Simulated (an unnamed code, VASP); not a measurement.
# One calculation of Ta2In, two programs

File POSCAR:

```
Ta2In
1.0
    0.0000000000      3.0431330613      3.0431330613
    3.0431330613      0.0000000000      3.0431330613
    3.0431330613      3.0431330613      0.0000000000
Ta In
2 1
Direct
    0.2500000000      0.2500000000      0.2500000000
    0.7500000000      0.7500000000      0.7500000000
    0.0000000000      0.0000000000      0.0000000000
```

INCAR.step1

```
SYSTEM = Ta2In
ALGO = Normal
EDIFF = 1E-4
ENCUT = 600
GGA = PE
ISMEAR = 0
LASPH = .True.
LCHARG = .False.
LREAL = .False.
LWAVE = .True.
NELM = 80
PREC = Accurate
SIGMA = 0.1
```

INCAR.step2

```
SYSTEM = Ta2In
ALGO = Normal
EDIFF = 1E-6
EDIFFG = -0.04
ENCUT = 600
IBRION = 2
ISIF = 3
ISMEAR = 0
ISTART = 1
LASPH = .True.
LCHARG = .False.
LMIXTAU = .True.
LREAL = .False.
LWAVE = .False.
METAGGA = R2SCAN
NELM = 80
NSW = 90
PREC = Accurate
SIGMA = 0.1
```

Contents of KPOINTS:

```
k-points
0
Gamma
  6 6 6
  0 0 0
```

Input for the unnamed code:

```yaml
crystal:
  lattice:
    - [0.0, 3.0431330613, 3.0431330613]
    - [3.0431330613, 0.0, 3.0431330613]
    - [3.0431330613, 3.0431330613, 0.0]
  atoms:
    - { symbol: Ta, position: [0.25, 0.25, 0.25] }
    - { symbol: Ta, position: [0.75, 0.75, 0.75] }
    - { symbol: In, position: [0.0, 0.0, 0.0] }
basis:
  ecutwfc: 500
kpoints:
  mp_grid: { grid: [6, 6, 6] }
hamiltonian:
  xc: r2scan
scf:
  occupations: { method: gaussian, width: 0.1 }
  lower_state_search: "off"
output:
  forces: true
  stress: true
  eigenvalues: true
relax:
  adjacent_minimum: "off"
  f_tol: 0.04
  max_steps: 70
  cell: { stress_tol: 0.4 }
```

Alike in both runs: task relaxation of cell and atoms; functional r2SCAN; k mesh 6 × 6 × 6; occupations gaussian, width 0.1 eV; no spin polarisation.

|  | VASP | unnamed code |
| --- | --- | --- |
| version | VASP 6.6.1 | unnamed code |
| potentials or method | VASP PAW PBE potentials, release 64 (Ta_pv, In_d), cutoff 600 eV | scalar-relativistic, plane waves, PAW |
| valence electrons in the cell | 35 | 39 |

The unnamed code gave:

| Quantity | Value |
| --- | --- |
| gap on the k mesh at the Fermi level, each at its own relaxed structure (eV) | none |
| relaxed volume (Å³/atom) | 21.87 |
| relaxed cell length with the largest relative difference (Å) | 4.527 |

**Question.** Estimate VASP's values.

**Answer.** gap on the k mesh at the Fermi level, each at its own relaxed structure (eV): none; relaxed volume (Å³/atom): 21.98; relaxed cell length with the largest relative difference (Å): 4.535.

VASP's potentials were made for PBE, not for r2SCAN. A gap of «none» marks a metal or a gap that the smearing closes. VASP's potentials hold 35 valence electrons a cell and the unnamed code's 39, so a difference there can come from the potentials and not from the codes.

Spin-orbit coupling is off throughout. Noted on VASP's run: the volume moved by over 15 %.

Time and hardware:

- unnamed code: 21 s of wall time on 1 thread of an Arm Neoverse V1, started by `dft run input.yaml --threads 1 --pin off --max-ram 2560MiB --backend cpu --events-out ev --progress --plain --runs-dir out`.

Each time is that of a single run on a host shared with other jobs, which can slow it. The unnamed code's time covers its whole relaxation, of 4 steps. The unnamed code was a development build. These times show the scale of the cost.
